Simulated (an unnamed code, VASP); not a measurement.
SiO2: VASP beside the unnamed code

```xyz
3
Lattice="2.9182 0.0000 0.0000 -1.4591 2.5273 0.0000 0.0000 0.0000 4.9852" Properties=species:S:1:pos:R:3 pbc="T T T"
Si    0.0000    0.0000    0.0000
O     0.0000    1.6848    1.1614
O     1.4591    0.8424    3.8238
```

Alike in both runs: task single point; functional r2SCAN; k mesh 6 × 6 × 4; occupations gaussian, width 0.1 eV; no spin polarisation.

```csv
,VASP,unnamed code
version,VASP 6.6.1,unnamed code
potentials or method,"VASP PAW PBE potentials, release 64 (Si, O)","scalar-relativistic, plane waves, PAW"
plane-wave cutoff (eV),520,500
valence electrons in the cell,16,16
```

```tsv
	VASP	unnamed code	unnamed code less VASP
gap on the k mesh at the Fermi level (eV)	3.37	3.43	+0.051
least direct gap on the mesh (eV)	3.37	3.43	+0.051
rms of the force components (eV/Å)	2.532	2.552	+0.0205
```

VASP's potentials were made for PBE, not for r2SCAN. Atom by atom the forces differ by 0.021 eV/Å (rms over components).

Cost of the runs:

|  | VASP | unnamed code |
| --- | --- | --- |
| wall time | not given | 2.3 s |
| run on | 1 core | 1 thread |
| processor | Intel Xeon Platinum 8488C (Sapphire Rapids) | Intel Xeon at 2.7 GHz |
| launch command | `mpirun -np 1 vasp_std > vasp.out` | `dft run input.yaml --threads 1 --pin off --max-ram 2560MiB --backend cpu --events-out ev --progress --plain --runs-dir out` |

Each time is that of a single run on a host shared with other jobs, which can slow it. A run may also have computed things that aren't shown. The unnamed code was a development build. These times show the scale of the cost.
